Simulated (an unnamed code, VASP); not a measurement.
## TiNbTe3: VASP beside the unnamed code

```xyz
10
Lattice="6.8789 0.0000 0.0000 -3.4394 5.9573 0.0000 0.0000 0.0000 6.1292" Properties=species:S:1:pos:R:3 pbc="T T T"
Ti    3.4394    1.9858    3.0646
Ti    0.0000    3.9715    3.0646
Nb    3.4394    1.9858    0.0000
Nb    0.0000    3.9715    0.0000
Te   -2.3866    4.1337    4.5733
Te    2.1057    0.0000    1.5558
Te    2.3866    4.1337    1.5558
Te    1.0528    1.8236    4.5733
Te   -1.0528    1.8236    1.5558
Te    4.7732    0.0000    4.5733
```

Change from the starting cell: built by hand: vacancy-ordered NiAs, eclipsed honeycombs (P-31m, No. 162).

Alike in both runs: functional PBE; k mesh 6 × 6 × 6; occupations gaussian, width 0.1 eV; no spin polarisation.

The unnamed code relaxed the structure, and its values are those at the end. VASP's run is a single point on that final structure, the one shown.

|  | VASP | unnamed code |
| --- | --- | --- |
| version | VASP 6.6.1 | unnamed code |
| potentials or method | VASP PAW PBE potentials, release 64 (Ti_sv, Nb_sv, Te) | scalar-relativistic, plane waves, PAW |
| plane-wave cutoff (eV) | 500 | 420 |
| valence electrons in the cell | 86 | 146 |

```tsv
	VASP	unnamed code	unnamed code less VASP
gap on the k mesh at the Fermi level (eV)	none	none	-
pressure (GPa)	-0.1	0.0	+0.09
rms of the force components (eV/Å)	0.003	0.001	-0.0028
```

A gap of «none» marks a metal or a gap that the smearing closes. The functional is the same, so the differences come from potentials, cutoffs and numerics. VASP's potentials hold 86 valence electrons a cell and the unnamed code's 146, so a difference there can come from the potentials and not from the codes.

Neither program's run includes spin-orbit coupling.

Run times:

- unnamed code: 277 s of wall time on 1 thread of an Intel Xeon Platinum 8488C (Sapphire Rapids), started by `dft run input.yaml --threads 1 --pin off --max-ram 2560MiB --backend cpu --events-out ev --progress --plain --runs-dir out`.

Each run was timed once on a host shared with other jobs, which can slow it. The unnamed code's time covers its whole relaxation, of 6 steps. The unnamed code was a development build. These times show the scale of the cost.
